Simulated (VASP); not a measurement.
Here is a VASP 6.6.1 calculation.

Contents of INCAR:

```
SYSTEM = CaF2
  ALGO = Normal
  DIPOL = 0.5 0.5 0.455
  EDIFF = 1E-6
  ENCUT = 520
  GGA = PE
  GGA_COMPAT = .False.
  IDIPOL = 3
  ISIF = 2
  ISMEAR = 0
  LASPH = .True.
  LCHARG = .True.
  LDIPOL = .True.
  LELF = .True.
  LREAL = Auto
  LVACPOTAV = .True.
  LVHAR = .True.
  LWAVE = .False.
  NBANDS = 168
  NELM = 120
  NELMDL = -8
  PREC = Accurate
  SIGMA = 0.05
```

KPOINTS

```
k-points
0
Gamma
  2 2 1
  0 0 0
```

File POSCAR:

```
CaF2
1.0
    7.7929342664      0.0000000000      0.0000000000
   -3.8964671332      6.7488790447      0.0000000000
    0.0000000000      0.0000000000     26.3468302299
F Ca
24 12
Direct
    0.5000000000      0.5000000000      0.3036418396
    0.5000000000      0.0000000000      0.3036418396
    0.0000000000      0.5000000000      0.3036418396
    0.0000000000      0.0000000000      0.3036418396
    0.6666666667      0.3333333333      0.3640182125
    0.6666666667      0.8333333333      0.3640182125
    0.1666666667      0.3333333333      0.3640182125
    0.1666666667      0.8333333333      0.3640182125
    0.8333333333      0.6666666667      0.4243945854
    0.8333333333      0.1666666667      0.4243945854
    0.3333333333      0.6666666667      0.4243945854
    0.3333333333      0.1666666667      0.4243945854
   -0.0015869395      0.5015795887      0.4848654597
   -0.0015795887     -0.0031665282      0.4848654597
    0.5031665282      0.5015869395      0.4848654597
    0.5000000000      0.0000000000      0.4847831783
    0.1710397781      0.8355112481      0.5459518723
    0.1666666667      0.3333333333      0.5415506642
    0.6644887519      0.8355285300      0.5459518723
    0.6644714700      0.3289602219      0.5459518723
    0.3242066559      0.6483307100      0.6071099986
    0.3241240541      0.1757933441      0.6071099986
    0.8333333333      0.6666666667      0.6063950089
    0.8516692900      0.1758759459      0.6071099986
    0.3333333333      0.1666666667      0.3338300261
    0.3333333333      0.6666666667      0.3338300261
    0.8333333333      0.1666666667      0.3338300261
    0.8333333333      0.6666666667      0.3338300261
    0.6660058735      0.3320076419      0.4547478931
    0.6660017684      0.8339941265      0.4547478931
    0.1666666667      0.3333333333      0.4537758990
    0.1679923581      0.8339982316      0.4547478931
    0.0010585766      0.4989832507      0.5739329082
    0.0010167493      0.0020753258      0.5739329082
    0.4979246742      0.4989414234      0.5739329082
    0.5000000000      0.0000000000      0.5787367053
```

Potentials or basis: VASP PAW PBE potentials, release 64 (F, Ca_sv).

Command:

```bash
$ cat potpaw_PBE.64/F/POTCAR potpaw_PBE.64/Ca_sv/POTCAR > POTCAR
$ mpirun -np 1 vasp_std > vasp.out
```

(1) Predict the largest force.

(2) Predict the band gap on the k mesh.

Results:

(1) 0.385 eV/Å.

(2) 6.43 eV.

Caveat: the k points lie up to 0.47 Å⁻¹ apart.

The PBE single point behind this (36 atoms in its input) took 21 min of wall time on one MPI rank of Intel Xeon Platinum 8559C (Emerald Rapids). The host was shared with other jobs.
